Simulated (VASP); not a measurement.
# Ca (Im-3m) in VASP: single point with r2SCAN

Aim: the single point of Ca with r2SCAN.

Everything below comes from runs of VASP 6.6.1. Logs are shortened: lines on timing, memory, paths and dates and some standing lists are left out, and cuts for length are marked.

## Step 1: The cell of the first run

The structure is cubic, space group Im-3m (No. 229). Conventional cell: a = 4.355 Å, b = 4.355 Å, c = 4.355 Å, α = 90.00°, β = 90.00°, γ = 90.00°. Ca (site symmetry m-3m) has 14 Ca at 3.77 to 4.36 Å within 5.0 Å.

This isn't the form of Ca at room conditions, which is fcc.

## Step 2: Single point, r2SCAN

Input file POSCAR:

```
Ca
1.0
   -2.1776406900      2.1776406900      2.1776406900
    2.1776406900     -2.1776406900      2.1776406900
    2.1776406900      2.1776406900     -2.1776406900
Ca
1
Direct
    0.0000000000      0.0000000000      0.0000000000
```

Input file INCAR.step1:

```
PREC     = Accurate       # precision mode
ENCUT    = 520            # plane-wave cutoff, eV
ISMEAR   = -1             # smearing method
SIGMA    = 0.1            # smearing width, eV
LREAL    = False          # projectors in reciprocal space
LASPH    = True           # aspherical terms in the spheres
NELM     = 100            # most SCF steps
NBANDS   = 11             # bands
GGA      = PE             # functional
ALGO     = Normal         # electronic algorithm
EDIFF    = 1E-4           # SCF threshold, eV
LWAVE    = True           # write WAVECAR
LCHARG   = False          # write CHGCAR
```

Input file INCAR.step2:

```
PREC     = Accurate       # precision mode
ENCUT    = 520            # plane-wave cutoff, eV
EDIFF    = 1E-6           # SCF threshold, eV
ISMEAR   = -1             # smearing method
SIGMA    = 0.1            # smearing width, eV
LREAL    = False          # projectors in reciprocal space
LASPH    = True           # aspherical terms in the spheres
NELM     = 100            # most SCF steps
ALGO     = Normal         # electronic algorithm
ISIF     = 2              # what is computed and relaxed
LWAVE    = False          # write WAVECAR
LCHARG   = False          # write CHGCAR
METAGGA  = R2SCAN         # meta-GGA
LMIXTAU  = True         
NBANDS   = 11             # bands
ISTART   = 1
```

Input file KPOINTS:

```
regular mesh
0
Gamma
  11 11 11
```

Potentials or basis: VASP PAW PBE potentials, release 64 (Ca_sv).

The run is started by

```console
$ cat potpaw_PBE.64/Ca_sv/POTCAR > POTCAR
$ cp INCAR.step1 INCAR
$ mpirun -np 1 vasp_std > vasp.out
$ cp INCAR.step2 INCAR
$ mpirun -np 1 vasp_std > vasp.out
```

OUTCAR:

```text
PREC = Accurate
   ENCUT = 520
   EDIFF = 1E-6
   ISMEAR = -1
   LREAL = False
   LASPH = True
   NELM = 100
   ISIF = 2
   METAGGA = R2SCAN
   ISTART = 1

 ion  position               nearest neighbor table
   1  0.000  0.000  0.000-

  LATTYP: Found a body centered cubic cell.
 ALAT       =     4.3552813800

  Lattice vectors:

 A1 = (  -2.1776406900,   2.1776406900,   2.1776406900)
 A2 = (   2.1776406900,  -2.1776406900,   2.1776406900)
 A3 = (   2.1776406900,   2.1776406900,  -2.1776406900)

Analysis of symmetry for initial positions (statically):
=====================================================================
 Subroutine PRICEL returns:
 Original cell was already a primitive cell.

 Routine SETGRP: Setting up the symmetry group for a
 body centered cubic supercell.

 Subroutine GETGRP returns: Found 48 space group operations
 (whereof 48 operations were pure point group operations)
 out of a pool of 48 trial point group operations.

The static configuration has the point symmetry O_h .

Analysis of symmetry for dynamics (positions and initial velocities):
=====================================================================
 Subroutine PRICEL returns:
 Original cell was already a primitive cell.

 Routine SETGRP: Setting up the symmetry group for a
 body centered cubic supercell.

 Subroutine GETGRP returns: Found 48 space group operations
 (whereof 48 operations were pure point group operations)
 out of a pool of 48 trial point group operations.

The dynamic configuration has the point symmetry O_h .

 Subroutine INISYM returns: Found 48 space group operations
 (whereof 48 operations are pure point group operations),
 and found     1 'primitive' translations

----------------------------------------------------------------------------------------

                                     Primitive cell

  volume of cell :      41.3065

  direct lattice vectors                    reciprocal lattice vectors
    -2.177640690  2.177640690  2.177640690     0.000000000  0.229606290  0.229606290
     2.177640690 -2.177640690  2.177640690     0.229606290  0.000000000  0.229606290
     2.177640690  2.177640690 -2.177640690     0.229606290  0.229606290  0.000000000

  length of vectors
     3.771784316  3.771784316  3.771784316     0.324712329  0.324712329  0.324712329

  position of ions in fractional coordinates (direct lattice)
     0.000000000  0.000000000  0.000000000

  ion indices of the primitive-cell ions
   primitive index   ion index
                 1           1

----------------------------------------------------------------------------------------

 KPOINTS: regular mesh

Automatic generation of k-mesh.
 Grid dimensions read from file:
 generate k-points for:   11   11   11

 Generating k-lattice:

  Cartesian coordinates                     Fractional coordinates (reciprocal lattice)
     0.000000000  0.020873299  0.020873299     0.090909091  0.000000000  0.000000000
     0.020873299  0.000000000  0.020873299     0.000000000  0.090909091  0.000000000
     0.020873299  0.020873299  0.000000000     0.000000000  0.000000000  0.090909091

  Length of vectors
     0.029519303  0.029519303  0.029519303

  Shift w.r.t. Gamma in fractional coordinates (k-lattice)
     0.000000000  0.000000000  0.000000000

 Subroutine IBZKPT returns following result:
 ===========================================

 Found     56 irreducible k-points:

 Following reciprocal coordinates:
            Coordinates               Weight
  0.000000  0.000000  0.000000      1.000000
  0.090909  0.000000  0.000000     12.000000
  0.181818  0.000000  0.000000     12.000000
  0.272727  0.000000  0.000000     12.000000
  0.363636  0.000000  0.000000     12.000000
  0.454545  0.000000  0.000000     12.000000
[... 16 lines left out ...]
  0.272727  0.181818  0.090909     48.000000
  0.363636  0.181818  0.090909     24.000000
 [... further k-points ...]
   k-points           NKPTS =     56   k-points in BZ     NKDIM =     56   number of bands    NBANDS=     11
   number of dos      NEDOS =    301   number of ions     NIONS =      1
   total plane-waves  NPLWV =  21952
   dimension x,y,z NGX =    28 NGY =   28 NGZ =   28
   dimension x,y,z NGXF=    56 NGYF=   56 NGZF=   56
   ions per type =               1
   NGX,Y,Z   is equivalent  to a cutoff of  12.34, 12.34, 12.34 a.u.
   NGXF,Y,Z  is equivalent  to a cutoff of  24.68, 24.68, 24.68 a.u.
 SYSTEM =  unknown system
   PREC   = accura    normal or accurate (medium, high low for compatibility)
   ISTART =      1    job   : 0-new  1-cont  2-samecut
   ICHARG =      0    charge: 1-file 2-atom 10-const
   ISPIN  =      1    spin polarized calculation?
   LNONCOLLINEAR =      F non collinear calculations
   LSORBIT =      F    spin-orbit coupling
   LASPH  =      T    aspherical Exc in radial PAW
   ENCUT  =  520.0 eV  38.22 Ry    6.18 a.u.   7.01  7.01  7.01*2*pi/ulx,y,z
   NELM   =    100;   NELMIN=  2; NELMDL=  0     # of ELM steps
   EDIFF  = 0.1E-05   stopping-criterion for ELM
   LREAL  =      F    real-space projection
   EDIFFG = 0.1E-04   stopping-criterion for IOM
   NSW    =      0    number of steps for IOM
   IBRION =     -1    ionic relax: 0-MD 1-quasi-New 2-CG
   NFREE  =      0    steps in history (QN), initial steepest desc. (CG)
   ISIF   =      2    stress and relaxation
   ISYM   =      2    0-nonsym 1-usesym 2-fastsym
   POTIM  = 0.5000    time-step for ionic-motion
   TEBEG  =    0.0;   TEEND  =   0.0 temperature during run
   PSTRESS=    0.0 pullay stress
   NELECT =      10.0000    total number of electrons
   NUPDOWN=      -1.0000    fix difference up-down
   EMIN   =  10.00;   EMAX   =-10.00  energy-range for DOS
   EFERMI =   0.00;   METHOD = LEGACY
   ISMEAR =    -1;   SIGMA  =   0.10  broadening in eV -4-tet -1-fermi 0-gaus
   EFERMI_NEDOS =   21; number of points for ismear=-14 and -15
   IALGO  =     38    algorithm
   IMIX   =      4    mixing-type and parameters
     AMIX     =   0.40;   BMIX     =  1.00
     AMIX_MAG =   1.60;   BMIX_MAG =  1.00
  volume/ion in A,a.u.               =      41.31       278.75
  Fermi-wavevector in a.u.,A,eV,Ry     =   1.020317  1.928120 14.164311  1.041048
  Thomas-Fermi vector in A             =   2.153880
   LORBIT       =      0    0 simple, 1 ext, 2 COOP (PROOUT), +10 PAW based schemes
   METAGGA = R2SCAN    functional components
   LHFCALC =     F    Hartree Fock is set to
   AEXX    =    0.0000 exact exchange contribution
   IVDW    =     0    specifies the selected vdW correction
   LEPSILON=     F    determine dielectric tensor
   LRPA    =     F    only Hartree local field effects (RPA)
 non-spin polarized calculation
  energy-cutoff  :      520.00
  volume of cell :       41.31
 maximum number of plane-waves:      1132
   NGX = 13   NGY = 13   NGZ = 13

 number of electron      10.0000004 magnetization

 Free energy of the ion-electron system (eV)
  ---------------------------------------------------
  ext. energy  EPLUGINS =         0.00000000
  ---------------------------------------------------
  free energy    TOTEN  =        -7.03188955 eV

  energy without entropy =       -6.98662961  energy(sigma->0) =       -7.00925958

 E-fermi :   2.1170     XC(G=0):  -8.2865

 val. band max:        2.1020340208   @ k =  -0.4545  -0.4545   0.1818
 cond. band min:       2.1469886907   @ k =   0.3636   0.2727   0.0000
 fundamental gap:      0.0449546699
 Fermi energy:         2.1169568858

 k-point     1 :       0.0000    0.0000    0.0000
  band No.  band energies     occupation
      1     -41.6350      2.00000
      2     -21.6592      2.00000
      3     -21.6591      2.00000
      4     -21.6591      2.00000
      5      -2.2354      2.00000
      6       4.8372      0.00000
      7       4.8372      0.00000
      8       4.8372      0.00000
      9       5.9537      0.00000
     10       5.9537      0.00000
     11      13.0068      0.00000

 k-point     2 :       0.0909    0.0000    0.0000
  band No.  band energies     occupation
      1     -41.6336      2.00000
      2     -21.6723      2.00000
      3     -21.6634      2.00000
      4     -21.6592      2.00000
      5      -2.0746      2.00000
      6       4.7316      0.00000
      7       4.7617      0.00000
      8       4.9577      0.00000
      9       5.8350      0.00000
     10       5.9552      0.00000
     11      12.8057      0.00000

 k-point     3 :       0.1818    0.0000    0.0000
  band No.  band energies     occupation
      1     -41.6299      2.00000
      2     -21.7068      2.00000
      3     -21.6747      2.00000
      4     -21.6593      2.00000
      5      -1.6055      2.00000
      6       4.4064      0.00000
      7       4.4695      0.00000
      8       5.3082      0.00000
      9       5.7225      0.00000
     10       5.9755      0.00000
     11      11.8324      0.00000

 k-point     4 :       0.2727    0.0000    0.0000
  band No.  band energies     occupation
      1     -41.6251      2.00000
      2     -21.7515      2.00000
      3     -21.6894      2.00000
      4     -21.6593      2.00000
      5      -0.8699      2.00000
      6       3.7684      0.00000
      7       4.1630      0.00000
      8       5.7865      0.00000
      9       5.8493      0.00000
     10       6.0415      0.00000
     11      10.3259      0.00000
[... 239 lines left out ...]
 k-point    22 :       0.1818    0.1818    0.0909
  band No.  band energies     occupation
      1     -41.6204      2.00000
      2     -21.7822      2.00000
      3     -21.6986      2.00000
      4     -21.6793      2.00000
      5       0.2130      2.00000
      6       3.2531      0.00002
      7       3.4796      0.00000
      8       6.0024      0.00000
      9       6.1815      0.00000
     10       6.7362      0.00000
     11       9.1396      0.00000

 k-point    23 :       0.2727    0.1818    0.0909
  band No.  band energies     occupation
      1     -41.6178      2.00000
      2     -21.7896      2.00000
      3     -21.7197      2.00000
      4     -21.6829      2.00000
      5       1.1333      1.99989
      6       2.7389      0.00397
      7       3.2543      0.00002
      8       6.0745      0.00000
      9       6.2496      0.00000
     10       7.2964      0.00000
     11       7.9456      0.00000

 k-point    24 :       0.3636    0.1818    0.0909
  band No.  band energies     occupation
      1     -41.6168      2.00000
      2     -21.7897      2.00000
      3     -21.7306      2.00000
      4     -21.6838      2.00000
      5       1.9106      1.77465
      6       2.1508      0.83214
      7       3.1804      0.00005
      8       6.0802      0.00000
      9       6.2803      0.00000
     10       7.4766      0.00000
     11       7.5965      0.00000

 [... further k-points ...]
[... 5 lines left out ...]
  --------------------------------------------------------------------------------------
  -------------------------------------------------------------------------------------
  Total        0.2424964      0.2424964      0.2424964     -0.0000000      0.0000000     -0.0000000
  in kB        9.4058328      9.4058328      9.4058328     -0.0000000      0.0000000     -0.0000000
  external PRESSURE =       9.4058328 kB  Pullay stress =       0.0000000 kB

 VOLUME and BASIS-vectors are now :
 -----------------------------------------------------------------------------
  energy-cutoff  :      520.00
  volume of cell :       41.31
      direct lattice vectors                 reciprocal lattice vectors
    -2.177640690  2.177640690  2.177640690     0.000000000  0.229606290  0.229606290
     2.177640690 -2.177640690  2.177640690     0.229606290  0.000000000  0.229606290
     2.177640690  2.177640690 -2.177640690     0.229606290  0.229606290  0.000000000

 POSITION                                       TOTAL-FORCE (eV/Angst)
 -----------------------------------------------------------------------------------
      0.00000      0.00000      0.00000        -0.000000     -0.000000     -0.000000
 -----------------------------------------------------------------------------------
    total drift:                               -0.000000     -0.000000     -0.000000

  FREE ENERGIE OF THE ION-ELECTRON SYSTEM (eV)
  ---------------------------------------------------
  free  energy   TOTEN  =        -7.0318895482 eV

  energy  without entropy=       -6.9866296100  energy(sigma->0) =       -7.00925958
```

It took 92 s on 1 thread of Intel Xeon Platinum 8259CL at 2.50GHz (Skylake/Cascade Lake), shared host; peak memory 0.17 GiB.

Results:

```
Free energy            : -7.0319 eV
Pressure               : 0.9 GPa
Band gap on the k mesh : zero (bands 5 and 6 overlap by 0.40 eV)
```

Caveat: the PAW data sets were made with another functional, which shifts forces and pressure a little.

The gap in the log of VASP goes by the Fermi energy; the results here count the filled bands.